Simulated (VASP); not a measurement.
# ZrN (Fm-3m) in VASP: single point with PBE+U

Aim: the single point of ZrN with PBE+U.

Program: VASP 6.6.1. These are calculated values, not measurements. Logs are shortened: lines on timing, memory, paths and dates and some standing lists are left out, and cuts for length are marked.

## (1) The cell of the first run

The structure is cubic, space group Fm-3m (No. 225). Conventional cell: a = 4.589 Å, b = 4.589 Å, c = 4.589 Å, α = 90.00°, β = 90.00°, γ = 90.00°. Zr (site symmetry m-3m) has 6 N at 2.29 Å within 3.0 Å. Within 3.0 Å of N (site symmetry m-3m) lie 6 Zr at 2.29 Å.

## (2) Single point, PBE+U

Input file INCAR:

```
SYSTEM = ZrN
  PREC = Accurate
  ENCUT = 1330
  EDIFF = 1E-6
  ISMEAR = -1
  SIGMA = 0.051703999572871064
  LREAL = .False.
  LASPH = .True.
  NELM = 200
  ALGO = Normal
  ISIF = 2
  LWAVE = .False.
  LCHARG = .False.
  LMAXMIX = 4
  LDAU = .True.
  LDAUTYPE = 2
  LDAUL = 2 -1
  LDAUU = 2.7 0
  LDAUJ = 0 0
  LDAUPRINT = 1
  GGA = PE
  NBANDS = 16
  GGA_COMPAT = .False.
```

Input file KPOINTS:

```
regular mesh
0
Gamma
  7 7 7
  0 0 0
```

Input file POSCAR:

```
ZrN
1.0
    0.0000000000      2.2942655869      2.2942655869
    2.2942655869      0.0000000000      2.2942655869
    2.2942655869      2.2942655869      0.0000000000
Zr N
1 1
Direct
    0.5000000000      0.5000000000      0.5000000000
    0.0000000000      0.0000000000      0.0000000000
```

Potentials or basis: VASP PAW PBE potentials, release 64 (Zr_sv, N_h).

Launch:

```bash
cat potpaw_PBE.64/Zr_sv/POTCAR potpaw_PBE.64/N_h/POTCAR > POTCAR
mpirun -np 1 vasp_std > vasp.out
```

OUTCAR:

```text
SYSTEM = ZrN
   PREC = Accurate
   ENCUT = 1330
   EDIFF = 1E-6
   ISMEAR = -1
   LREAL = .False.
   LASPH = .True.
   NELM = 200
   ISIF = 2
   GGA = PE

 ion  position               nearest neighbor table
   1  0.500  0.500  0.500-   2 2.29   2 2.29   2 2.29   2 2.29   2 2.29   2 2.29
   2  0.000  0.000  0.000-   1 2.29   1 2.29   1 2.29   1 2.29   1 2.29   1 2.29

  LATTYP: Found a face centered cubic cell.
 ALAT       =     4.5885311738

  Lattice vectors:

 A1 = (   0.0000000000,   2.2942655869,   2.2942655869)
 A2 = (   2.2942655869,   0.0000000000,   2.2942655869)
 A3 = (   2.2942655869,   2.2942655869,   0.0000000000)

Analysis of symmetry for initial positions (statically):
=====================================================================
 Subroutine PRICEL returns:
 Original cell was already a primitive cell.

 Routine SETGRP: Setting up the symmetry group for a
 face centered cubic supercell.

 Subroutine GETGRP returns: Found 48 space group operations
 (whereof 48 operations were pure point group operations)
 out of a pool of 48 trial point group operations.

The static configuration has the point symmetry O_h .

Analysis of symmetry for dynamics (positions and initial velocities):
=====================================================================
 Subroutine PRICEL returns:
 Original cell was already a primitive cell.

 Routine SETGRP: Setting up the symmetry group for a
 face centered cubic supercell.

 Subroutine GETGRP returns: Found 48 space group operations
 (whereof 48 operations were pure point group operations)
 out of a pool of 48 trial point group operations.

The dynamic configuration has the point symmetry O_h .

 Subroutine INISYM returns: Found 48 space group operations
 (whereof 48 operations are pure point group operations),
 and found     1 'primitive' translations

----------------------------------------------------------------------------------------

                                     Primitive cell

  volume of cell :      24.1524

  direct lattice vectors                    reciprocal lattice vectors
     0.000000000  2.294265587  2.294265587    -0.217934664  0.217934664  0.217934664
     2.294265587  0.000000000  2.294265587     0.217934664 -0.217934664  0.217934664
     2.294265587  2.294265587  0.000000000     0.217934664  0.217934664 -0.217934664

  length of vectors
     3.244581509  3.244581509  3.244581509     0.377473911  0.377473911  0.377473911

  position of ions in fractional coordinates (direct lattice)
     0.500000000  0.500000000  0.500000000
     0.000000000  0.000000000  0.000000000

  ion indices of the primitive-cell ions
   primitive index   ion index
                 1           1
                 2           2

----------------------------------------------------------------------------------------

 KPOINTS: regular mesh

Automatic generation of k-mesh.
 Grid dimensions read from file:
 generate k-points for:    7    7    7

 Generating k-lattice:

  Cartesian coordinates                     Fractional coordinates (reciprocal lattice)
    -0.031133523  0.031133523  0.031133523     0.142857143  0.000000000  0.000000000
     0.031133523 -0.031133523  0.031133523     0.000000000  0.142857143  0.000000000
     0.031133523  0.031133523 -0.031133523     0.000000000  0.000000000  0.142857143

  Length of vectors
     0.053924844  0.053924844  0.053924844

  Shift w.r.t. Gamma in fractional coordinates (k-lattice)
     0.000000000  0.000000000  0.000000000

 Subroutine IBZKPT returns following result:
 ===========================================

 Found     20 irreducible k-points:

 Following reciprocal coordinates:
            Coordinates               Weight
  0.000000  0.000000  0.000000      1.000000
  0.142857  0.000000  0.000000      8.000000
  0.285714  0.000000  0.000000      8.000000
  0.428571  0.000000  0.000000      8.000000
  0.142857  0.142857  0.000000      6.000000
  0.285714  0.142857  0.000000     24.000000
[... 12 lines left out ...]
 -0.428571  0.428571  0.142857     24.000000
 -0.285714  0.428571  0.142857     24.000000
   k-points           NKPTS =     20   k-points in BZ     NKDIM =     20   number of bands    NBANDS=     16
   number of dos      NEDOS =    301   number of ions     NIONS =      2
   total plane-waves  NPLWV =  64000
   dimension x,y,z NGX =    40 NGY =   40 NGZ =   40
   dimension x,y,z NGXF=    80 NGYF=   80 NGZF=   80
   ions per type =               1   1
   NGX,Y,Z   is equivalent  to a cutoff of  20.50, 20.50, 20.50 a.u.
   NGXF,Y,Z  is equivalent  to a cutoff of  40.99, 40.99, 40.99 a.u.
 SYSTEM =  ZrN
   PREC   = accura    normal or accurate (medium, high low for compatibility)
   ISTART =      0    job   : 0-new  1-cont  2-samecut
   ICHARG =      2    charge: 1-file 2-atom 10-const
   ISPIN  =      1    spin polarized calculation?
   LNONCOLLINEAR =      F non collinear calculations
   LSORBIT =      F    spin-orbit coupling
   LASPH  =      T    aspherical Exc in radial PAW
   ENCUT  = 1330.0 eV  97.75 Ry    9.89 a.u.   9.65  9.65  9.65*2*pi/ulx,y,z
   NELM   =    200;   NELMIN=  2; NELMDL= -5     # of ELM steps
   EDIFF  = 0.1E-05   stopping-criterion for ELM
   LREAL  =      F    real-space projection
   EDIFFG = 0.1E-04   stopping-criterion for IOM
   NSW    =      0    number of steps for IOM
   IBRION =     -1    ionic relax: 0-MD 1-quasi-New 2-CG
   NFREE  =      0    steps in history (QN), initial steepest desc. (CG)
   ISIF   =      2    stress and relaxation
   ISYM   =      2    0-nonsym 1-usesym 2-fastsym
   POTIM  = 0.5000    time-step for ionic-motion
   TEBEG  =    0.0;   TEEND  =   0.0 temperature during run
   PSTRESS=    0.0 pullay stress
   NELECT =      17.0000    total number of electrons
   NUPDOWN=      -1.0000    fix difference up-down
   EMIN   =  10.00;   EMAX   =-10.00  energy-range for DOS
   EFERMI =   0.00;   METHOD = LEGACY
   ISMEAR =    -1;   SIGMA  =   0.05  broadening in eV -4-tet -1-fermi 0-gaus
   EFERMI_NEDOS =   21; number of points for ismear=-14 and -15
   IALGO  =     38    algorithm
   IMIX   =      4    mixing-type and parameters
     AMIX     =   0.40;   BMIX     =  1.00
     AMIX_MAG =   1.60;   BMIX_MAG =  1.00
  volume/ion in A,a.u.               =      12.08        81.49
  Fermi-wavevector in a.u.,A,eV,Ry     =   1.456255  2.751923 28.853587  2.120679
  Thomas-Fermi vector in A             =   2.573195
   LORBIT       =      0    0 simple, 1 ext, 2 COOP (PROOUT), +10 PAW based schemes
 LDA+U is selected, type is set to LDAUTYPE =  2
   angular momentum for each species LDAUL =     2   -1
   U (eV)           for each species LDAUU =   2.7  0.0
   J (eV)           for each species LDAUJ =   0.0  0.0
   GGA     = PE    functional components
   LHFCALC =     F    Hartree Fock is set to
   AEXX    =    0.0000 exact exchange contribution
   IVDW    =     0    specifies the selected vdW correction
   LEPSILON=     F    determine dielectric tensor
   LRPA    =     F    only Hartree local field effects (RPA)
 non-spin polarized calculation
  energy-cutoff  :     1330.00
  volume of cell :       24.15
 maximum number of plane-waves:      2686
   NGX = 19   NGY = 19   NGZ = 19

atom =   1  type =  1  l = 2

 onsite density matrix

spin component  1

  0.1552 -0.0000  0.0000 -0.0000 -0.0000
 -0.0000  0.1552 -0.0000 -0.0000 -0.0000
  0.0000 -0.0000  0.1645 -0.0000 -0.0000
 -0.0000 -0.0000 -0.0000  0.1552 -0.0000
 -0.0000 -0.0000 -0.0000 -0.0000  0.1645

spin component  2

  0.1552 -0.0000  0.0000 -0.0000 -0.0000
 -0.0000  0.1552 -0.0000 -0.0000 -0.0000
  0.0000 -0.0000  0.1645 -0.0000 -0.0000
 -0.0000 -0.0000 -0.0000  0.1552 -0.0000
 -0.0000 -0.0000 -0.0000 -0.0000  0.1645

 occupancies and eigenvectors

  o =  0.1552  v =  1.0000  0.0044 -0.0000  0.0010  0.0000  0.0000  0.0000  0.0000  0.0000  0.0000      0.0000  0.0000  0.0000  0.0000  0.0000  0.0000  0.0000  0.0000  0.0000  0.0000
  o =  0.1552  v =  0.0000  0.0000  0.0000  0.0000  0.0000  1.0000  0.0044 -0.0000  0.0010  0.0000      0.0000  0.0000  0.0000  0.0000  0.0000  0.0000  0.0000  0.0000  0.0000  0.0000
  o =  0.1552  v = -0.0037  0.6757  0.0000  0.7371 -0.0000  0.0000  0.0000  0.0000  0.0000  0.0000      0.0000  0.0000  0.0000  0.0000  0.0000  0.0000  0.0000  0.0000  0.0000  0.0000
  o =  0.1552  v =  0.0000  0.0000  0.0000  0.0000  0.0000 -0.0037  0.6757  0.0000  0.7371 -0.0000      0.0000  0.0000  0.0000  0.0000  0.0000  0.0000  0.0000  0.0000  0.0000  0.0000
  o =  0.1552  v =  0.0026 -0.7371  0.0000  0.6757 -0.0000  0.0000  0.0000  0.0000  0.0000  0.0000      0.0000  0.0000  0.0000  0.0000  0.0000  0.0000  0.0000  0.0000  0.0000  0.0000
  o =  0.1552  v =  0.0000  0.0000  0.0000  0.0000  0.0000  0.0026 -0.7371  0.0000  0.6757 -0.0000      0.0000  0.0000  0.0000  0.0000  0.0000  0.0000  0.0000  0.0000  0.0000  0.0000
  o =  0.1645  v = -0.0000  0.0000 -0.9998  0.0000  0.0181  0.0000  0.0000  0.0000  0.0000  0.0000      0.0000  0.0000  0.0000  0.0000  0.0000  0.0000  0.0000  0.0000  0.0000  0.0000
  o =  0.1645  v =  0.0000  0.0000  0.0000  0.0000  0.0000 -0.0000  0.0000 -0.9998  0.0000  0.0181      0.0000  0.0000  0.0000  0.0000  0.0000  0.0000  0.0000  0.0000  0.0000  0.0000
  o =  0.1645  v =  0.0000 -0.0000  0.0181  0.0000  0.9998  0.0000  0.0000  0.0000  0.0000  0.0000      0.0000  0.0000  0.0000  0.0000  0.0000  0.0000  0.0000  0.0000  0.0000  0.0000
  o =  0.1645  v =  0.0000  0.0000  0.0000  0.0000  0.0000  0.0000 -0.0000  0.0181  0.0000  0.9998      0.0000  0.0000  0.0000  0.0000  0.0000  0.0000  0.0000  0.0000  0.0000  0.0000

 number of electron      17.0000000 magnetization

 Free energy of the ion-electron system (eV)
  ---------------------------------------------------
  ext. energy  EPLUGINS =         0.00000000
  ---------------------------------------------------
  free energy    TOTEN  =       -18.50720292 eV

  energy without entropy =      -18.49842559  energy(sigma->0) =      -18.50281426

 E-fermi :  12.9112     XC(G=0): -12.5128

 val. band max:       12.7380002109   @ k =   0.1429   0.0000   0.0000
 cond. band min:      12.9506915320   @ k =   0.1429   0.0000   0.0000
 fundamental gap:      0.2126913211
 Fermi energy:        12.9111951835

 k-point     1 :       0.0000    0.0000    0.0000
  band No.  band energies     occupation
      1     -37.6037      2.00000
      2     -15.2083      2.00000
      3     -15.2083      2.00000
      4     -15.2083      2.00000
      5      -3.8824      2.00000
      6       9.7655      2.00000
[... 357 lines left out ...]
      3     -15.8587      2.00000
      4     -15.5256      2.00000
      5      -2.6066      2.00000
      6       6.8228      2.00000
[... 8 lines left out ...]
     15      23.6954      0.00000
     16      24.4709      0.00000

------------------------ aborting loop because EDIFF is reached ----------------------------------------

  FORCE on cell =-STRESS in cart. coord.  units (eV):
  Direction    XX          YY          ZZ          XY          YZ          ZX
  --------------------------------------------------------------------------------------
  -------------------------------------------------------------------------------------
  Total        1.4164142      1.4164142      1.4164142      0.0000000      0.0000000     -0.0000000
  in kB       93.9593034     93.9593034     93.9593034      0.0000000      0.0000000     -0.0000000
  external PRESSURE =      93.9593034 kB  Pullay stress =       0.0000000 kB

 VOLUME and BASIS-vectors are now :
 -----------------------------------------------------------------------------
  energy-cutoff  :     1330.00
  volume of cell :       24.15
      direct lattice vectors                 reciprocal lattice vectors
     0.000000000  2.294265587  2.294265587    -0.217934664  0.217934664  0.217934664
     2.294265587  0.000000000  2.294265587     0.217934664 -0.217934664  0.217934664
     2.294265587  2.294265587  0.000000000     0.217934664  0.217934664 -0.217934664

 POSITION                                       TOTAL-FORCE (eV/Angst)
 -----------------------------------------------------------------------------------
      2.29427      2.29427      2.29427         0.000000      0.000000      0.000000
      0.00000      0.00000      0.00000        -0.000000     -0.000000     -0.000000
 -----------------------------------------------------------------------------------
    total drift:                                0.000000     -0.000000      0.000000

  FREE ENERGIE OF THE ION-ELECTRON SYSTEM (eV)
  ---------------------------------------------------
  free  energy   TOTEN  =       -18.5072029231 eV

  energy  without entropy=      -18.4984255910  energy(sigma->0) =      -18.50281426
```

It took 43 s on 1 thread of AMD EPYC 7R43 (Zen 3), shared host; peak memory 0.22 GiB.

What came out:

| Property | Result |
| --- | --- |
| Free energy | -18.5072 eV |
| Pressure | 9.4 GPa |
| Band gap on the k mesh | zero (an odd number of electrons rules out a gap without spin polarisation) |

Levels at points of the mesh, in eV from the Fermi level:
```
           k point  band 6  band 7  band 8  band 9  band 10  band 11  band 12  band 13
(0.00, 0.00, 0.00)   -3.15   -3.15   -3.15   -0.51    -0.51    -0.51     1.53     1.53
```

Eigenvalues of the final occupation matrices:
```tsv
site	spin	trace	eigenvalues
site 1 d	1	0.79	0.16 0.16 0.16 0.16 0.16
site 1 d	2	0.79	0.16 0.16 0.16 0.16 0.16
```

Caveat: the cell stands under pressure; an odd number of electrons without spin polarisation forces a metal; a magnetic or distorted state may lie lower; U without spin polarisation on a metal has little footing.

The gap in the log of VASP goes by the Fermi energy; the results here count the filled bands.